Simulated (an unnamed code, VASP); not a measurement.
**Two plane-wave programs on NiMoIrPdW**

The input INCAR:

```
SYSTEM = NiMoIrPdW
PREC = Accurate
ENCUT = 600
EDIFF = 1E-7
ISMEAR = -1
SIGMA = 0.05
LREAL = .False.
LASPH = .True.
NELM = 150
ALGO = Fast
ISIF = 3
LWAVE = .False.
LCHARG = .False.
ISPIN = 2
MAGMOM = 1 1 0 0.6 0
LORBIT = 11
LMAXMIX = 4
GGA = RP
IBRION = 2
NSW = 60
EDIFFG = -0.01
```

The input KPOINTS:

```
regular mesh
0
Gamma
  8 8 2
  0 0 0
```

POSCAR

```
NiMoIrPdW
1.0
    2.7661600000      0.0000000000      0.0000000000
   -1.3830800000      2.3955700000      0.0000000000
    0.0000000000      0.0000000000     11.0229200000
Ni Mo Pd Ir W
1 1 1 1 1
Direct
    0.3333300000      0.6666700000      0.5971200000
    0.0000000000      0.0000000000      0.4107400000
    0.6666700000      0.3333300000      0.7952000000
    0.6666700000      0.3333300000      0.1996000000
    0.3333300000      0.6666700000      0.9973400000
```

The input input.yaml:

```yaml
crystal:
  lattice:
    - [2.76616, 0.0, 0.0]
    - [-1.38308, 2.39557, 0.0]
    - [0.0, 0.0, 11.02292]
  atoms:
    - { symbol: Ni, position: [0.33333, 0.66667, 0.59712], spin: 1.0 }
    - { symbol: Mo, position: [0.0, 0.0, 0.41074], spin: 1.0 }
    - { symbol: Pd, position: [0.66667, 0.33333, 0.7952] }
    - { symbol: Ir, position: [0.66667, 0.33333, 0.1996], spin: 0.6 }
    - { symbol: W, position: [0.33333, 0.66667, 0.99734] }
hamiltonian:
  xc: rpbe
  pseudopotentials: { kind: paw }
magnetization:
  spin_polarized: true
kpoints:
  mp_grid: { grid: [8, 8, 2] }
scf:
  occupations: { method: fermi_dirac, width: 0.05 }
output:
  forces: true
  stress: true
  eigenvalues: true
relax:
  f_tol: 0.01
  max_steps: 40
  cell: { stress_tol: 0.05 }
```

Alike in both runs: task relaxation of cell and atoms; functional RPBE; k mesh 8 × 8 × 2; occupations fermi-dirac, width 0.05 eV; collinear spin.

|  | VASP | unnamed code |
| --- | --- | --- |
| version | VASP 6.6.1 | unnamed code |
| potentials or method | VASP PAW PBE potentials, release 64 (Ni, Mo_sv, Pd, Ir, W_sv) | unnamed-code PAW |
| plane-wave cutoff (eV) | 600 | 420 |
| valence electrons in the cell | 57 | 81 |

|  | VASP | unnamed code | unnamed code less VASP |
| --- | --- | --- | --- |
| gap on the k mesh at the Fermi level, each at its own relaxed structure (eV) | none | none | - |
| net moment per atom (μB) | 0.00 | 0.00 | 0.000 |
| relaxed volume (Å³/atom) | 14.90 | 14.88 | -0.014 |
| relaxed length of the cell vector where the two differ most in proportion (Å) | 2.781 | 2.780 | -0.0015 |

VASP's potentials were made for PBE, not for RPBE. A gap of «none» marks a metal or a gap that the smearing closes. VASP's potentials hold 57 valence electrons a cell and the unnamed code's 81, so a difference there can come from the potentials and not from the codes.

Spin-orbit coupling is off throughout. Noted on the unnamed code's run: the plane-wave basis is chosen anew once the cell has moved, so the energies of steps on either side of that aren't comparable.

Cost of the runs:

- unnamed code: 25 s of wall time on 8 threads of an Arm Neoverse V2, started by `dft run input.yaml --threads 8 --pin off --max-ram 20480MiB --backend cpu --events-out ev --progress --plain --runs-dir out`.

Each run was timed once on a host shared with other jobs, which can slow it. The unnamed code's time covers its whole relaxation, of 7 steps. The unnamed code was a development build. These times show the scale of the cost.
